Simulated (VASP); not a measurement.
# InSe (R3m) in VASP: settings compared

InSe is run at these levels: PBE, r2SCAN; tasks: single point, relaxation of cell and atoms.

All numbers are computed with VASP 6.6.1; they aren't measurements. Logs are shortened: lines on timing, memory, paths and dates and some standing lists are left out, and cuts for length are marked.

## 1. The cell of the first run

Symmetry: R3m, No. 160, trigonal system. Conventional cell: a = 4.000 Å, b = 4.000 Å, c = 25.320 Å, α = 90.00°, β = 90.00°, γ = 120.00°. Within 3.5 Å of In (site symmetry 3m) lie 3 Se at 2.63 Å and 1 In at 2.82 Å. In (site symmetry 3m) has 3 Se at 2.64 Å and 1 In at 2.82 Å within 3.5 Å. Within 3.5 Å of Se (site symmetry 3m) lie 3 In at 2.63 Å. Se (site symmetry 3m) has 3 In at 2.64 Å within 3.5 Å.

## 2. Single point, PBE

The input, INCAR:

```
PREC = Accurate
ENCUT = 520
EDIFF = 1E-7
ISMEAR = 0
SIGMA = 0.023
LREAL = False
LASPH = True
NELM = 80
ALGO = Normal
ISIF = 2
LWAVE = False
LCHARG = False
GGA = PE
NBANDS = 27
```

The input, KPOINTS:

```
regular mesh
0
Gamma
  8 8 8
```

The input, POSCAR:

```
InSe
1.0
    2.0000000000      1.1547005384      8.4400000000
   -2.0000000000      1.1547005384      8.4400000000
    0.0000000000     -2.3094010768      8.4400000000
In Se
2 2
Direct
    0.8886000000      0.8886000000      0.8886000000
    0.0000000000      0.0000000000      0.0000000000
    0.1719000000      0.1719000000      0.1719000000
    0.3835000000      0.3835000000      0.3835000000
```

Potentials or basis: VASP PAW PBE potentials, release 64 (In_d, Se).

Started as:

```sh
> cat potpaw_PBE.64/In_d/POTCAR potpaw_PBE.64/Se/POTCAR > POTCAR
> mpirun -np 1 vasp_std > vasp.out
```

OUTCAR:

```text
PREC = Accurate
   ENCUT = 520
   EDIFF = 1E-7
   ISMEAR = 0
   LREAL = False
   LASPH = True
   NELM = 80
   ISIF = 2
   GGA = PE

 ion  position               nearest neighbor table
   1  0.889  0.889  0.889-   3 2.63   3 2.63   3 2.63   2 2.82
   2  0.000  0.000  0.000-   4 2.64   4 2.64   4 2.64   1 2.82
   3  0.172  0.172  0.172-   1 2.63   1 2.63   1 2.63
   4  0.383  0.383  0.383-   2 2.64   2 2.64   2 2.64

  LATTYP: Found a trigonal (rhomboedric) cell.
 ALAT       =     8.7502533297
 COS(alpha) =     0.8955162542

  Lattice vectors:

 A1 = (   2.0000000000,   1.1547005384,   8.4400000000)
 A2 = (  -2.0000000000,   1.1547005384,   8.4400000000)
 A3 = (   0.0000000000,  -2.3094010768,   8.4400000000)

Analysis of symmetry for initial positions (statically):
=====================================================================
 Subroutine PRICEL returns:
 Original cell was already a primitive cell.

 Routine SETGRP: Setting up the symmetry group for a
 trigonal (rhombohedral) supercell.

 Subroutine GETGRP returns: Found  6 space group operations
 (whereof  6 operations were pure point group operations)
 out of a pool of 12 trial point group operations.

The static configuration has the point symmetry C_3v.

Analysis of symmetry for dynamics (positions and initial velocities):
=====================================================================
 Subroutine PRICEL returns:
 Original cell was already a primitive cell.

 Routine SETGRP: Setting up the symmetry group for a
 trigonal (rhombohedral) supercell.

 Subroutine GETGRP returns: Found  6 space group operations
 (whereof  6 operations were pure point group operations)
 out of a pool of 12 trial point group operations.

The dynamic configuration has the point symmetry C_3v.

 Subroutine INISYM returns: Found  6 space group operations
 (whereof  6 operations are pure point group operations),
 and found     1 'primitive' translations

----------------------------------------------------------------------------------------

                                     Primitive cell

  volume of cell :     116.9481

  direct lattice vectors                    reciprocal lattice vectors
     2.000000000  1.154700538  8.440000000     0.250000000  0.144337567  0.039494471
    -2.000000000  1.154700538  8.440000000    -0.250000000  0.144337567  0.039494471
     0.000000000 -2.309401077  8.440000000     0.000000000 -0.288675135  0.039494471

  length of vectors
     8.750253330  8.750253330  8.750253330     0.291364285  0.291364285  0.291364285

  position of ions in fractional coordinates (direct lattice)
     0.888600000  0.888600000  0.888600000
     0.000000000  0.000000000  0.000000000
     0.171900000  0.171900000  0.171900000
     0.383500000  0.383500000  0.383500000

  ion indices of the primitive-cell ions
   primitive index   ion index
                 1           1
                 2           2
                 3           3
                 4           4

----------------------------------------------------------------------------------------

 KPOINTS: regular mesh

Automatic generation of k-mesh.
 Grid dimensions read from file:
 generate k-points for:    8    8    8

 Generating k-lattice:

  Cartesian coordinates                     Fractional coordinates (reciprocal lattice)
     0.031250000  0.018042196  0.004936809     0.125000000  0.000000000  0.000000000
    -0.031250000  0.018042196  0.004936809     0.000000000  0.125000000  0.000000000
     0.000000000 -0.036084392  0.004936809     0.000000000  0.000000000  0.125000000

  Length of vectors
     0.036420536  0.036420536  0.036420536

  Shift w.r.t. Gamma in fractional coordinates (k-lattice)
     0.000000000  0.000000000  0.000000000

 Subroutine IBZKPT returns following result:
 ===========================================

 Found     65 irreducible k-points:

 Following reciprocal coordinates:
            Coordinates               Weight
  0.000000  0.000000  0.000000      1.000000
  0.125000 -0.000000  0.000000      6.000000
  0.250000 -0.000000  0.000000      6.000000
  0.375000  0.000000  0.000000      6.000000
  0.500000 -0.000000  0.000000      3.000000
  0.125000  0.125000  0.000000      6.000000
[... 16 lines left out ...]
  0.250000  0.125000  0.125000      6.000000
  0.375000  0.125000  0.125000      6.000000
 [... further k-points ...]
   k-points           NKPTS =     65   k-points in BZ     NKDIM =     65   number of bands    NBANDS=     27
   number of dos      NEDOS =    301   number of ions     NIONS =      4
   total plane-waves  NPLWV = 343000
   dimension x,y,z NGX =    70 NGY =   70 NGZ =   70
   dimension x,y,z NGXF=   140 NGYF=  140 NGZF=  140
   ions per type =               2   2
   NGX,Y,Z   is equivalent  to a cutoff of  13.30, 13.30, 13.30 a.u.
   NGXF,Y,Z  is equivalent  to a cutoff of  26.60, 26.60, 26.60 a.u.
 SYSTEM =  unknown system
   PREC   = accura    normal or accurate (medium, high low for compatibility)
   ISTART =      0    job   : 0-new  1-cont  2-samecut
   ICHARG =      2    charge: 1-file 2-atom 10-const
   ISPIN  =      1    spin polarized calculation?
   LNONCOLLINEAR =      F non collinear calculations
   LSORBIT =      F    spin-orbit coupling
   LASPH  =      T    aspherical Exc in radial PAW
   ENCUT  =  520.0 eV  38.22 Ry    6.18 a.u.  16.27 16.27 16.27*2*pi/ulx,y,z
   NELM   =     80;   NELMIN=  2; NELMDL= -5     # of ELM steps
   EDIFF  = 0.1E-06   stopping-criterion for ELM
   LREAL  =      F    real-space projection
   EDIFFG = 0.1E-05   stopping-criterion for IOM
   NSW    =      0    number of steps for IOM
   IBRION =     -1    ionic relax: 0-MD 1-quasi-New 2-CG
   NFREE  =      0    steps in history (QN), initial steepest desc. (CG)
   ISIF   =      2    stress and relaxation
   ISYM   =      2    0-nonsym 1-usesym 2-fastsym
   POTIM  = 0.5000    time-step for ionic-motion
   TEBEG  =    0.0;   TEEND  =   0.0 temperature during run
   PSTRESS=    0.0 pullay stress
   NELECT =      38.0000    total number of electrons
   NUPDOWN=      -1.0000    fix difference up-down
   EMIN   =  10.00;   EMAX   =-10.00  energy-range for DOS
   EFERMI =   0.00;   METHOD = LEGACY
   ISMEAR =     0;   SIGMA  =   0.02  broadening in eV -4-tet -1-fermi 0-gaus
   EFERMI_NEDOS =   21; number of points for ismear=-14 and -15
   IALGO  =     38    algorithm
   IMIX   =      4    mixing-type and parameters
     AMIX     =   0.40;   BMIX     =  1.00
     AMIX_MAG =   1.60;   BMIX_MAG =  1.00
  volume/ion in A,a.u.               =      29.24       197.30
  Fermi-wavevector in a.u.,A,eV,Ry     =   1.125481  2.126852 17.234615  1.266709
  Thomas-Fermi vector in A             =   2.262159
   LORBIT       =      0    0 simple, 1 ext, 2 COOP (PROOUT), +10 PAW based schemes
   GGA     = PE    functional components
   LHFCALC =     F    Hartree Fock is set to
   AEXX    =    0.0000 exact exchange contribution
   IVDW    =     0    specifies the selected vdW correction
   LEPSILON=     F    determine dielectric tensor
   LRPA    =     F    only Hartree local field effects (RPA)
 non-spin polarized calculation
 Gauss-broadening in eV      SIGMA  =   0.02
  energy-cutoff  :      520.00
  volume of cell :      116.95
 maximum number of plane-waves:      3176
 NGX is ok and might be reduce to    70

 number of electron      37.9999998 magnetization

 Free energy of the ion-electron system (eV)
  ---------------------------------------------------
  ext. energy  EPLUGINS =         0.00000000
  ---------------------------------------------------
  free energy    TOTEN  =       -14.13708237 eV

  energy without entropy =      -14.13708237  energy(sigma->0) =      -14.13708237

 E-fermi :   4.2113     XC(G=0):  -8.9042

 val. band max:        4.1048230430   @ k =   0.5000   0.5000   0.5000
 cond. band min:       4.5338091560   @ k =   0.5000   0.5000   0.5000
 fundamental gap:      0.4289861130
 Fermi energy:         4.2113261480

 k-point     1 :       0.0000    0.0000    0.0000
  band No.  band energies     occupation
      1     -10.6758      2.00000
      2     -10.5076      2.00000
      3     -10.5076      2.00000
      4     -10.4356      2.00000
      5     -10.4356      2.00000
      6     -10.4121      2.00000
[... 19 lines left out ...]
     26       9.5879      0.00000
     27      11.6450      0.00000

 k-point     2 :       0.1250   -0.0000    0.0000
  band No.  band energies     occupation
      1     -10.6821      2.00000
      2     -10.5626      2.00000
      3     -10.5038      2.00000
      4     -10.5030      2.00000
      5     -10.4243      2.00000
      6     -10.4162      2.00000
[... 19 lines left out ...]
     26       9.9370      0.00000
     27      11.2568      0.00000

 k-point     3 :       0.2500   -0.0000    0.0000
  band No.  band energies     occupation
      1     -10.7404      2.00000
      2     -10.6237      2.00000
      3     -10.6100      2.00000
      4     -10.4990      2.00000
      5     -10.4263      2.00000
      6     -10.3972      2.00000
[... 19 lines left out ...]
     26      10.5539      0.00000
     27      10.8296      0.00000

 k-point     4 :       0.3750    0.0000    0.0000
  band No.  band energies     occupation
      1     -10.8178      2.00000
      2     -10.7147      2.00000
      3     -10.6096      2.00000
      4     -10.4985      2.00000
      5     -10.4361      2.00000
      6     -10.3705      2.00000
[... 19 lines left out ...]
     26      10.7124      0.00000
     27      11.3002      0.00000
[... 516 lines left out ...]
      4     -10.4356      2.00000
      5     -10.4356      2.00000
      6     -10.4121      2.00000
[... 19 lines left out ...]
     26       9.6071      0.00000
     27      11.7121      0.00000

 k-point    23 :       0.2500    0.1250    0.1250
  band No.  band energies     occupation
      1     -10.6818      2.00000
      2     -10.5614      2.00000
      3     -10.5049      2.00000
      4     -10.5038      2.00000
      5     -10.4243      2.00000
      6     -10.4162      2.00000
[... 19 lines left out ...]
     26      10.0053      0.00000
     27      11.2926      0.00000

 k-point    24 :       0.3750    0.1250    0.1250
  band No.  band energies     occupation
      1     -10.7380      2.00000
      2     -10.6280      2.00000
      3     -10.6084      2.00000
      4     -10.4990      2.00000
      5     -10.4263      2.00000
      6     -10.3972      2.00000
[... 19 lines left out ...]
     26      10.5712      0.00000
     27      11.0129      0.00000

 [... further k-points ...]

------------------------ aborting loop because EDIFF is reached ----------------------------------------

  FORCE on cell =-STRESS in cart. coord.  units (eV):
  Direction    XX          YY          ZZ          XY          YZ          ZX
  --------------------------------------------------------------------------------------
  -------------------------------------------------------------------------------------
  Total        2.3314296      2.3314296      1.4551316      0.0000000      0.0000000      0.0000000
  in kB       31.9403611     31.9403611     19.9351633      0.0000000      0.0000000      0.0000000
  external PRESSURE =      27.9386285 kB  Pullay stress =       0.0000000 kB

 VOLUME and BASIS-vectors are now :
 -----------------------------------------------------------------------------
  energy-cutoff  :      520.00
  volume of cell :      116.95
      direct lattice vectors                 reciprocal lattice vectors
     2.000000000  1.154700538  8.440000000     0.250000000  0.144337567  0.039494471
    -2.000000000  1.154700538  8.440000000    -0.250000000  0.144337567  0.039494471
     0.000000000 -2.309401077  8.440000000     0.000000000 -0.288675135  0.039494471

 POSITION                                       TOTAL-FORCE (eV/Angst)
 -----------------------------------------------------------------------------------
      0.00000      0.00000     22.49935         0.000000      0.000000      0.380611
      0.00000      0.00000      0.00000         0.000000     -0.000000     -0.364811
      0.00000      0.00000      4.35251         0.000000      0.000000     -0.273671
      0.00000      0.00000      9.71022         0.000000      0.000000      0.257871
 -----------------------------------------------------------------------------------
    total drift:                               -0.000000      0.000000      0.000348

  FREE ENERGIE OF THE ION-ELECTRON SYSTEM (eV)
  ---------------------------------------------------
  free  energy   TOTEN  =       -14.1370823676 eV

  energy  without entropy=      -14.1370823676  energy(sigma->0) =      -14.13708237
```

It took 12 min on 1 thread of Intel Xeon 6975P-C (Granite Rapids), shared host; peak memory 0.73 GiB.

Results:

- Free energy: -14.1371 eV
- Pressure: 2.8 GPa
- Largest force: 0.381 eV/Å
- Band gap on the k mesh: 0.43 eV

Forces in eV/Å, atoms in the order of the input:
```
In   0.000  0.000  0.381
In   0.000  0.000 -0.365
Se   0.000  0.000 -0.274
Se   0.000  0.000  0.258
```

Stress tensor (GPa, compression positive):
```
3.19 0.00 0.00
0.00 3.19 0.00
0.00 0.00 1.99
```

Levels at points of the mesh, in eV from the valence-band top:
```
           k point  band 15  band 16  band 17  band 18  band 19  band 20  band 21  band 22  band 23  band 24
(0.00, 0.00, 0.00)    -1.51    -1.31    -1.31    -1.22    -1.22     1.68     2.10     4.40     4.40     5.18
(0.50, 0.00, 0.00)    -3.46    -2.38    -2.34    -2.24    -1.67     1.21     1.96     3.64     3.98     4.81
(0.50, 0.50, 0.00)    -3.22    -2.66    -2.50    -2.06    -1.50     1.18     1.97     3.29     3.61     4.40
(0.50, 0.50, 0.50)    -1.38    -1.38    -1.14    -1.14     0.00     0.43     2.15     4.31     4.31     5.61
```

Caveat: spin-orbit coupling is left out, which moves the levels of the heavy elements. A k mesh can miss the band edges.

## 3. Single point, PBE

The input, INCAR:

```
ALGO = Normal
EDIFF = 1E-6
ENCUT = 520
GGA = PE
ISIF = 2
ISMEAR = 0
LASPH = True
LCHARG = False
LREAL = False
LWAVE = False
NBANDS = 27
NELM = 60
PREC = Accurate
SIGMA = 0.024
```

The input, KPOINTS:

```
k-points
0
Gamma
  8 8 8
```

POSCAR is that of step 2.

Potentials or basis: VASP PAW PBE potentials, release 64 (In_d, Se).

Started as:

```sh
> cat potpaw_PBE.64/In_d/POTCAR potpaw_PBE.64/Se/POTCAR > POTCAR
> mpirun -np 1 vasp_std > vasp.out
```

Run time: 11 min. Hardware: 1 thread of Intel Xeon 6975P-C (Granite Rapids), shared host; peak memory 0.73 GiB.

It converged, with:

- Free energy: -14.1371 eV
- Pressure: 2.8 GPa
- Largest force: 0.381 eV/Å
- Band gap on the k mesh: 0.43 eV

Forces on the atoms (eV/Å):
```
In   0.000  0.000  0.381
In   0.000  0.000 -0.365
Se   0.000  0.000 -0.274
Se   0.000  0.000  0.258
```

Stress tensor (GPa, compression positive):
```
3.19 0.00 0.00
0.00 3.19 0.00
0.00 0.00 1.98
```

Levels at points of the mesh, in eV from the valence-band top:
```tsv
k point	band 17	band 18	band 19	band 20	band 21	band 22
(0.00, 0.00, 0.00)	-1.31	-1.22	-1.22	1.68	2.10	4.40
(0.50, 0.00, 0.00)	-2.34	-2.24	-1.67	1.21	1.96	3.64
(0.50, 0.50, 0.00)	-2.50	-2.06	-1.50	1.18	1.97	3.29
(0.50, 0.50, 0.50)	-1.14	-1.14	0.00	0.43	2.15	4.31
```

Caveat: spin-orbit coupling is left out, which moves the levels of the heavy elements.

## 4. Single point, PBE

The input, INCAR:

```
SYSTEM = InSe
PREC = Accurate
ENCUT = 520
EDIFF = 1E-6
ISMEAR = 0
SIGMA = 0.025
LREAL = .False.
LASPH = .True.
NELM = 60
ALGO = Normal
ISIF = 2
LWAVE = .False.
LCHARG = .False.
GGA = PE
NBANDS = 27
```

The input, KPOINTS:

```
regular mesh
0
Gamma
  8 8 8
  0 0 0
```

POSCAR is that of step 3.

Started as:

```sh
> cat potpaw_PBE.64/In_d/POTCAR potpaw_PBE.64/Se/POTCAR > POTCAR
> mpirun -np 1 vasp_std > vasp.out
```

Run time: 9.2 min. Hardware: 1 thread of Intel Xeon 6975P-C (Granite Rapids), shared host; peak memory 0.73 GiB.

Results (log left out):

| Property | Result |
| --- | --- |
| Free energy | -14.1371 eV |
| Pressure | 2.8 GPa |
| Largest force | 0.381 eV/Å |
| Band gap on the k mesh | 0.43 eV |

Forces on the atoms (eV/Å):
```
In   0.000  0.000  0.381
In   0.000  0.000 -0.365
Se   0.000  0.000 -0.274
Se   0.000  0.000  0.258
```

Stress tensor (GPa, compression positive):
```
3.19 0.00 0.00
0.00 3.19 0.00
0.00 0.00 1.98
```

Levels at points of the mesh, in eV from the valence-band top:
| k point | band 16 | band 17 | band 18 | band 19 | band 20 | band 21 | band 22 | band 23 |
| --- | --- | --- | --- | --- | --- | --- | --- | --- |
| (0.00, 0.00, 0.00) | -1.31 | -1.31 | -1.22 | -1.22 | 1.68 | 2.10 | 4.40 | 4.40 |
| (0.50, 0.00, 0.00) | -2.38 | -2.34 | -2.24 | -1.67 | 1.21 | 1.96 | 3.64 | 3.98 |
| (0.50, 0.50, 0.00) | -2.66 | -2.50 | -2.06 | -1.50 | 1.18 | 1.97 | 3.29 | 3.61 |
| (0.50, 0.50, 0.50) | -1.38 | -1.14 | -1.14 | 0.00 | 0.43 | 2.15 | 4.31 | 4.31 |

Caveat: spin-orbit coupling is left out, which moves the levels of the heavy elements. A k mesh can miss the band edges.

(Continued in part 2 of 2.)
